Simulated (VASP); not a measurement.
Wanted: the native input for a VASP 6.6.1 run.

```yaml
Task: single point
Functional: PBE
Potentials_or_basis: VASP PAW PBE potentials, release 64 (Co)
Cutoff: 520 eV
k_mesh: 15 × 15 × 15
Occupations: fermi-dirac, width 0.1 eV
Spin: no spin polarisation
Dipole_correction: no
Further_INCAR_settings: ALGO = Normal; EDIFF = 1e-06; NBANDS = 10
```

The structure of Co lies in POSCAR:

```
Co
1.0
    2.1895555616      0.0000000000      0.0000000000
    0.0000000000      2.1895555616      0.0000000000
    0.0000000000      0.0000000000      2.1895555616
Co
1
Direct
    0.0000000000      0.0000000000      0.0000000000
```

This cell differs from its parent crystal: volume scaled by 0.88.

These files were run (other wordings do the same):

INCAR

```
SYSTEM = Co
ALGO = Normal ; EDIFF = 1E-6
ENCUT = 520 ; GGA = PE
ISIF = 2 ; ISMEAR = -1
LASPH = .True. ; LCHARG = .False.
LREAL = .False. ; LWAVE = .False.
NBANDS = 10 ; NELM = 80
PREC = Accurate ; SIGMA = 0.1
```

KPOINTS

```
k-points
0
Gamma
  15 15 15
  0 0 0
```

Potentials or basis: VASP PAW PBE potentials, release 64 (Co).

Command:

```sh
$ cat potpaw_PBE.64/Co/POTCAR > POTCAR
$ mpirun -np 1 vasp_std > vasp.out
```

It gave:

| Quantity | Value |
| --- | --- |
| Pressure | 29.7 GPa |

Caveat: the run has no spin polarisation.

Run time: 8.7 s on 1 thread of Intel Xeon 8259CL, on a shared host, peak memory 0.12 GiB.
